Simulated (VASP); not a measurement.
**Mg3PN: single point with r2SCAN**

The system is Mg3PN.

```
P N Mg
1.0
     4.06680    0.00000    0.00000
     0.00000    4.06680    0.00000
     0.00000    0.00000    4.06680
P N Mg
1 1 3
Direct
  0.00000 0.00000 0.00000
  0.50000 0.50000 0.50000
  0.50000 0.50000 0.00000
  0.50000 0.00000 0.50000
  0.00000 0.50000 0.50000
```

```json
{"Program": "VASP 6.6.1", "Task": "single point", "Functional": "r2SCAN", "Potentials or basis": "VASP PAW PBE potentials, release 64 (P, N, Mg)", "Cutoff": "660 eV", "k mesh": "6 × 6 × 6", "Occupations": "gaussian, width 0.01 eV", "Spin": "no spin polarisation", "Dipole correction": "no", "Further INCAR settings": "ALGO = Normal; EDIFF = 1e-06; NBANDS = 16"}
```

```json
{
  "Pressure": "6.6 GPa",
  "Band gap on the k mesh": "2.15 eV"
}
```

Levels at points of the mesh, in eV from the valence-band top:
```csv
k point,band 4,band 5,band 6,band 7,band 8,band 9,band 10,band 11,band 12,band 13
"(0.00, 0.00, 0.00)",-3.75,-3.75,0.00,0.00,0.00,2.15,2.15,3.22,7.41,7.41
"(0.50, 0.00, 0.00)",-3.30,-3.06,-3.06,-1.13,-1.13,3.10,4.97,6.71,6.71,7.27
"(0.50, 0.50, 0.00)",-5.68,-2.86,-0.99,-0.99,-0.58,2.49,3.28,4.70,4.70,9.99
"(0.50, 0.50, 0.50)",-4.16,-4.16,-3.57,-3.57,-3.57,5.06,5.06,5.06,9.43,9.89
```

Run time: 81 s on 1 thread of Intel Xeon 8481C, with other jobs on the host, peak memory 0.23 GiB.

Caveat: the cell stands under pressure; the PAW data sets were made with another functional, which shifts forces and pressure a little. A k mesh can miss the band edges.
